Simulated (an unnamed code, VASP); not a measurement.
**One calculation of PbSe, two programs**

```
CELL_PARAMETERS angstrom
0.00000 3.02091 3.02091
3.02091 0.00000 3.02091
3.02091 3.02091 0.00000
ATOMIC_POSITIONS crystal
Pb 0.00000 0.00000 0.00000
Se 0.50000 0.50000 0.50000
```

Alike in both runs: functional LDA; k mesh 10 × 10 × 10; occupations gaussian, width 0.01 eV; no spin polarisation.

The unnamed code relaxed the structure, and its values are those at the end. VASP's run is a single point on that final structure, the one shown.

|  | VASP | unnamed code |
| --- | --- | --- |
| version | VASP 6.6.1 | unnamed code |
| potentials or method | VASP PAW LDA potentials, release 64 (Pb_d, Se), cutoff 500 eV | scalar-relativistic, plane waves, PAW |
| valence electrons in the cell | 20 | 30 |

The unnamed code gave:

* gap on the k mesh at the Fermi level (eV): 0.06
* least direct gap on the mesh (eV): 0.06
* pressure (GPa): 0.0

Problem. Which values does VASP return?

Solution. gap on the k mesh at the Fermi level (eV): 0.03; least direct gap on the mesh (eV): 0.03; pressure (GPa): 0.1.

LDA's correlation is that of Perdew and Zunger in VASP and of Perdew and Wang (1992) in the unnamed code. VASP's potentials hold 20 valence electrons a cell and the unnamed code's 30, so a difference there can come from the potentials and not from the codes.

Neither program's run includes spin-orbit coupling.

Run times:

- unnamed code: 8.9 s of wall time on 2 threads of an Intel Xeon Platinum 8259CL (Skylake/Cascade Lake), started by `dft run input.yaml --threads 2 --pin off --max-ram 5120MiB --backend cpu --events-out ev --progress --plain --runs-dir out`.

Each run was timed once on a shared host, so it is rough. The unnamed code's time covers its whole relaxation, of 5 steps. The unnamed code was a development build. These times show the scale of the cost.
